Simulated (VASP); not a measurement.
# Al3GaN4 (P1) in VASP: single point with r2SCAN

Aim: the single point of Al3GaN4 with r2SCAN.

Everything below comes from runs of VASP 6.6.1. Logs are shortened: lines on timing, memory, paths and dates and some standing lists are left out, and cuts for length are marked.

## Step 1: The cell of the first run

The typed cell holds 8 atoms: a = 4.538 Å, b = 4.281 Å, c = 4.583 Å, α = 87.32°, β = 94.15°, γ = 89.19°.

## Step 2: Single point, r2SCAN (atoms moved at random and the cell strained at random)

Input file POSCAR:

```
Al3GaN4
1.0
    4.5347018593      0.0332891688     -0.1656150015
    0.0332891688      4.2797504639      0.1042481380
   -0.1656150015      0.1042481380      4.5791561307
Al Ga N
3 1 4
Direct
    0.5239203280      0.5386768418      0.0234041614
    0.4891909163      0.0020986747      0.4860482523
    0.0206744957      0.5103269657      0.5129003103
   -0.0246676980      0.0024199381     -0.0221011836
    0.7785431194      0.7003218826      0.3083095873
    0.7276645978      0.2318527919      0.7278666476
    0.2585178679      0.7370908273      0.6918071828
    0.2261563729      0.2772120779      0.2717650420
```

Input file INCAR.step1:

```
SYSTEM = Al3GaN4
ALGO = Normal
EDIFF = 1E-4
ENCUT = 520
GGA = PE
ISMEAR = 0
LASPH = .True.
LCHARG = .False.
LREAL = .False.
LWAVE = .True.
NBANDS = 31
NELM = 60
PREC = Accurate
SIGMA = 0.05
```

Input file INCAR.step2:

```
SYSTEM = Al3GaN4
ALGO = Normal
EDIFF = 1E-7
ENCUT = 520
ISIF = 2
ISMEAR = 0
ISTART = 1
LASPH = .True.
LCHARG = .True.
LELF = .True.
LMIXTAU = .True.
LREAL = .False.
LVHAR = .True.
LWAVE = .False.
METAGGA = R2SCAN
NBANDS = 31
NELM = 60
PREC = Accurate
SIGMA = 0.05
```

Input file KPOINTS:

```
k-points
0
Gamma
  6 6 6
  0 0 0
```

Potentials or basis: VASP PAW PBE potentials, release 64 (Al, Ga_d, N).

Run with:

```console
$ cat potpaw_PBE.64/Al/POTCAR potpaw_PBE.64/Ga_d/POTCAR potpaw_PBE.64/N/POTCAR > POTCAR
$ cp INCAR.step1 INCAR
$ mpirun -np 1 vasp_std > vasp.out
$ cp INCAR.step2 INCAR
$ mpirun -np 1 vasp_std > vasp.out
```

OUTCAR:

```text
SYSTEM = Al3GaN4
   EDIFF = 1E-7
   ENCUT = 520
   ISIF = 2
   ISMEAR = 0
   ISTART = 1
   LASPH = .True.
   LREAL = .False.
   METAGGA = R2SCAN
   NELM = 60
   PREC = Accurate

 ion  position               nearest neighbor table
   1  0.524  0.539  0.023-   5 1.85   7 2.02   8 2.13   6 2.17   4 2.88   2 2.98   3 3.06   2 3.07
                             4 3.08   2 3.08   3 3.16   3 3.31
   2  0.489  0.002  0.486-   6 1.82   7 1.83   8 1.86   5 2.06   1 2.98   3 3.02   3 3.03   4 3.04
                             1 3.07   1 3.08   3 3.17   3 3.27
   3  0.021  0.510  0.513-   5 1.58   7 1.66   8 1.82   6 2.07   4 2.99   2 3.02   2 3.03   1 3.06
                             4 3.08   1 3.16   2 3.17   2 3.27   1 3.31
   4  0.975  0.002  0.978-   6 1.79   8 2.11   5 2.19   7 2.24   1 2.88   3 2.99   2 3.04   1 3.08
                             3 3.08
   5  0.779  0.700  0.308-   3 1.58   1 1.85   2 2.06   4 2.19
   6  0.728  0.232  0.728-   4 1.79   2 1.82   3 2.07   1 2.17
   7  0.259  0.737  0.692-   3 1.66   2 1.83   1 2.02   4 2.24
   8  0.226  0.277  0.272-   3 1.82   2 1.86   4 2.11   1 2.13

  LATTYP: Found a triclinic cell.
 ALAT       =     4.5378472264
 B/A-ratio  =     1.4718734132
 C/A-ratio  =     1.6272573437
 COS(alpha) =     0.0046013668
 COS(beta)  =     0.5613480873
 COS(gamma) =     0.7290920274

  Lattice vectors:

 A1 = (  -4.5347018593,  -0.0332891688,   0.1656150015)
 A2 = (  -4.7003168608,   0.0709589692,   4.7447711322)
 A3 = (  -4.3357976890,   4.1422131571,  -4.3092929912)

Analysis of symmetry for initial positions (statically):
=====================================================================
 Subroutine PRICEL returns:
 Original cell was already a primitive cell.

 Routine SETGRP: Setting up the symmetry group for a
 triclinic supercell.

 Subroutine GETGRP returns: Found  1 space group operations
 (whereof  1 operations were pure point group operations)
 out of a pool of  2 trial point group operations.

The static configuration has the point symmetry C_1 .

Analysis of symmetry for dynamics (positions and initial velocities):
=====================================================================
 Subroutine PRICEL returns:
 Original cell was already a primitive cell.

 Routine SETGRP: Setting up the symmetry group for a
 triclinic supercell.

 Subroutine GETGRP returns: Found  1 space group operations
 (whereof  1 operations were pure point group operations)
 out of a pool of  2 trial point group operations.

The dynamic configuration has the point symmetry C_1 .

 Subroutine INISYM returns: Found  1 space group operations
 (whereof  1 operations are pure point group operations),
 and found     1 'primitive' translations

----------------------------------------------------------------------------------------

                                     Primitive cell

  volume of cell :      88.6966

  direct lattice vectors                    reciprocal lattice vectors
     4.534701859  0.033289169 -0.165615001     0.220828990 -0.001913279  0.008030311
     0.033289169  4.279750464  0.104248138    -0.001913279  0.233804704 -0.005391948
    -0.165615001  0.104248138  4.579156131     0.008030311 -0.005391948  0.218794034

  length of vectors
     4.537847226  4.281149364  4.583335780     0.220983233  0.233874696  0.219007735

  position of ions in fractional coordinates (direct lattice)
     0.523920328  0.538676842  0.023404161
     0.489190916  0.002098675  0.486048252
     0.020674496  0.510326966  0.512900310
     0.975332302  0.002419938  0.977898816
     0.778543119  0.700321883  0.308309587
     0.727664598  0.231852792  0.727866648
     0.258517868  0.737090827  0.691807183
     0.226156373  0.277212078  0.271765042

  ion indices of the primitive-cell ions
   primitive index   ion index
                 1           1
                 2           2
                 3           3
                 4           4
                 5           5
                 6           6
                 7           7
                 8           8

----------------------------------------------------------------------------------------

 KPOINTS: k-points

Automatic generation of k-mesh.
 Grid dimensions read from file:
 generate k-points for:    6    6    6

 Generating k-lattice:

  Cartesian coordinates                     Fractional coordinates (reciprocal lattice)
     0.036804832 -0.000318880  0.001338385     0.166666667 -0.000000000  0.000000000
    -0.000318880  0.038967451 -0.000898658    -0.000000000  0.166666667 -0.000000000
     0.001338385 -0.000898658  0.036465672    -0.000000000 -0.000000000  0.166666667

  Length of vectors
     0.036830539  0.038979116  0.036501289

  Shift w.r.t. Gamma in fractional coordinates (k-lattice)
     0.000000000  0.000000000  0.000000000

 Subroutine IBZKPT returns following result:
 ===========================================

 Found    112 irreducible k-points:

 Following reciprocal coordinates:
            Coordinates               Weight
  0.000000  0.000000  0.000000      1.000000
  0.166667 -0.000000 -0.000000      2.000000
  0.333333  0.000000  0.000000      2.000000
  0.500000  0.000000  0.000000      1.000000
 -0.000000  0.166667  0.000000      2.000000
  0.166667  0.166667 -0.000000      2.000000
[... 16 lines left out ...]
  0.333333  0.000000  0.166667      2.000000
  0.500000  0.000000  0.166667      2.000000
 [... further k-points ...]
   k-points           NKPTS =    112   k-points in BZ     NKDIM =    112   number of bands    NBANDS=     31
   number of dos      NEDOS =    301   number of ions     NIONS =      8
   total plane-waves  NPLWV =  41472
   dimension x,y,z NGX =    36 NGY =   32 NGZ =   36
   dimension x,y,z NGXF=    72 NGYF=   64 NGZF=   72
   ions per type =               3   1   4
   NGX,Y,Z   is equivalent  to a cutoff of  13.19, 12.43, 13.06 a.u.
   NGXF,Y,Z  is equivalent  to a cutoff of  26.38, 24.85, 26.12 a.u.
 SYSTEM =  Al3GaN4
   PREC   = accura    normal or accurate (medium, high low for compatibility)
   ISTART =      1    job   : 0-new  1-cont  2-samecut
   ICHARG =      0    charge: 1-file 2-atom 10-const
   ISPIN  =      1    spin polarized calculation?
   LNONCOLLINEAR =      F non collinear calculations
   LSORBIT =      F    spin-orbit coupling
   LASPH  =      T    aspherical Exc in radial PAW
   ENCUT  =  520.0 eV  38.22 Ry    6.18 a.u.   8.44  7.96  8.52*2*pi/ulx,y,z
   NELM   =     60;   NELMIN=  2; NELMDL=  0     # of ELM steps
   EDIFF  = 0.1E-06   stopping-criterion for ELM
   LREAL  =      F    real-space projection
   EDIFFG = 0.1E-05   stopping-criterion for IOM
   NSW    =      0    number of steps for IOM
   IBRION =     -1    ionic relax: 0-MD 1-quasi-New 2-CG
   NFREE  =      0    steps in history (QN), initial steepest desc. (CG)
   ISIF   =      2    stress and relaxation
   ISYM   =      2    0-nonsym 1-usesym 2-fastsym
   POTIM  = 0.5000    time-step for ionic-motion
   TEBEG  =    0.0;   TEEND  =   0.0 temperature during run
   PSTRESS=    0.0 pullay stress
   NELECT =      42.0000    total number of electrons
   NUPDOWN=      -1.0000    fix difference up-down
   EMIN   =  10.00;   EMAX   =-10.00  energy-range for DOS
   EFERMI =   0.00;   METHOD = LEGACY
   ISMEAR =     0;   SIGMA  =   0.05  broadening in eV -4-tet -1-fermi 0-gaus
   EFERMI_NEDOS =   21; number of points for ismear=-14 and -15
   IALGO  =     38    algorithm
   IMIX   =      4    mixing-type and parameters
     AMIX     =   0.40;   BMIX     =  1.00
     AMIX_MAG =   1.60;   BMIX_MAG =  1.00
  volume/ion in A,a.u.               =      11.09        74.82
  Fermi-wavevector in a.u.,A,eV,Ry     =   1.276015  2.411318 22.153184  1.628213
  Thomas-Fermi vector in A             =   2.408694
   LORBIT       =      0    0 simple, 1 ext, 2 COOP (PROOUT), +10 PAW based schemes
   METAGGA = R2SCAN    functional components
   LHFCALC =     F    Hartree Fock is set to
   AEXX    =    0.0000 exact exchange contribution
   IVDW    =     0    specifies the selected vdW correction
   LEPSILON=     F    determine dielectric tensor
   LRPA    =     F    only Hartree local field effects (RPA)
 non-spin polarized calculation
 Gauss-broadening in eV      SIGMA  =   0.05
  energy-cutoff  :      520.00
  volume of cell :       88.70
 maximum number of plane-waves:      2411
 NGX is ok and might be reduce to    36

 number of electron      41.9999997 magnetization

 Free energy of the ion-electron system (eV)
  ---------------------------------------------------
  ext. energy  EPLUGINS =         0.00000000
  ---------------------------------------------------
  free energy    TOTEN  =       -75.07784364 eV

  energy without entropy =      -75.07784364  energy(sigma->0) =      -75.07784364

 E-fermi :   5.6663     XC(G=0): -11.5623

 val. band max:        5.3687299031   @ k =   0.1667   0.1667  -0.0000
 cond. band min:       7.9570249232   @ k =   0.0000   0.0000   0.0000
 fundamental gap:      2.5882950202
 Fermi energy:         5.6662585427

 k-point     1 :       0.0000    0.0000    0.0000
  band No.  band energies     occupation
      1     -10.7920      2.00000
      2      -9.4154      2.00000
      3      -8.8586      2.00000
      4      -8.6988      2.00000
      5      -8.3840      2.00000
      6      -8.3135      2.00000
[... 23 lines left out ...]
     30      16.7386      0.00000
     31      17.9028      0.00000

 k-point     2 :       0.1667   -0.0000   -0.0000
  band No.  band energies     occupation
      1     -10.6814      2.00000
      2      -9.4289      2.00000
      3      -8.9117      2.00000
      4      -8.7056      2.00000
      5      -8.3813      2.00000
      6      -8.3112      2.00000
[... 740 lines left out ...]
 k-point    24 :       0.5000    0.0000    0.1667
  band No.  band energies     occupation
      1     -10.0833      2.00000
      2      -9.5807      2.00000
      3      -9.1871      2.00000
      4      -8.7212      2.00000
      5      -8.3691      2.00000
      6      -8.2922      2.00000
[... 23 lines left out ...]
     30      16.3435      0.00000
     31      17.0124      0.00000

 [... further k-points ...]

------------------------ aborting loop because EDIFF is reached ----------------------------------------

  FORCE on cell =-STRESS in cart. coord.  units (eV):
  Direction    XX          YY          ZZ          XY          YZ          ZX
  --------------------------------------------------------------------------------------
  -------------------------------------------------------------------------------------
  Total        5.9094004      5.7404018     -0.4325904     -3.3259625     -4.6351349     12.1362893
  in kB      106.7448877    103.6921697     -7.8141284    -60.0787684    -83.7271006    219.2247534
  external PRESSURE =      67.5409763 kB  Pullay stress =       0.0000000 kB

 VOLUME and BASIS-vectors are now :
 -----------------------------------------------------------------------------
  energy-cutoff  :      520.00
  volume of cell :       88.70
      direct lattice vectors                 reciprocal lattice vectors
     4.534701859  0.033289169 -0.165615001     0.220828990 -0.001913279  0.008030311
     0.033289169  4.279750464  0.104248138    -0.001913279  0.233804704 -0.005391948
    -0.165615001  0.104248138  4.579156131     0.008030311 -0.005391948  0.218794034

 POSITION                                       TOTAL-FORCE (eV/Angst)
 -----------------------------------------------------------------------------------
      2.38988      2.32528      0.07656        -1.934935     -2.317318     -1.407165
      2.13791      0.07594      2.14489         0.406907     -0.259926     -0.144245
      0.02580      2.23823      2.39843         1.205491     -6.848028      2.161815
      4.26097      0.14477      4.31667         2.429063     -0.752812      2.228602
      3.50271      3.05526      1.35587        -7.302128      6.611981     -7.089471
      3.18691      1.09237      3.23667         0.091712      2.472299      1.150278
      1.08226      3.23529      3.20192         3.032081      2.551655      6.234434
      0.98977      1.22226      1.23590         2.071809     -1.457850     -3.134248
 -----------------------------------------------------------------------------------
    total drift:                                0.006333     -0.008142      0.002630

  FREE ENERGIE OF THE ION-ELECTRON SYSTEM (eV)
  ---------------------------------------------------
  free  energy   TOTEN  =       -75.0778436410 eV

  energy  without entropy=      -75.0778436410  energy(sigma->0) =      -75.07784364
```

Run time: 20 min. Hardware: 1 thread of AMD EPYC 7R13 (Zen 3), shared host; peak memory 0.36 GiB.

What came out:

```
Free energy            : -75.0778 eV
Pressure               : 6.8 GPa
Largest force          : 12.137 eV/Å
Band gap on the k mesh : 2.59 eV
```

Forces in eV/Å, atoms in the order of the input:
```
Al  -1.935 -2.317 -1.407
Al   0.407 -0.260 -0.144
Al   1.205 -6.848  2.162
Ga   2.429 -0.753  2.229
N   -7.302  6.612 -7.089
N    0.092  2.472  1.150
N    3.032  2.552  6.234
N    2.072 -1.458 -3.134
```

Stress tensor (GPa, compression positive):
```
10.67 -6.01 21.92
-6.01 10.37 -8.37
21.92 -8.37 -0.78
```

Caveat: the cell differs from its parent crystal (atoms moved at random and the cell strained at random); the stress differs along the axes, from -1 to 11 GPa; the PAW data sets were made with another functional, which shifts forces and pressure a little. A k mesh can miss the band edges.
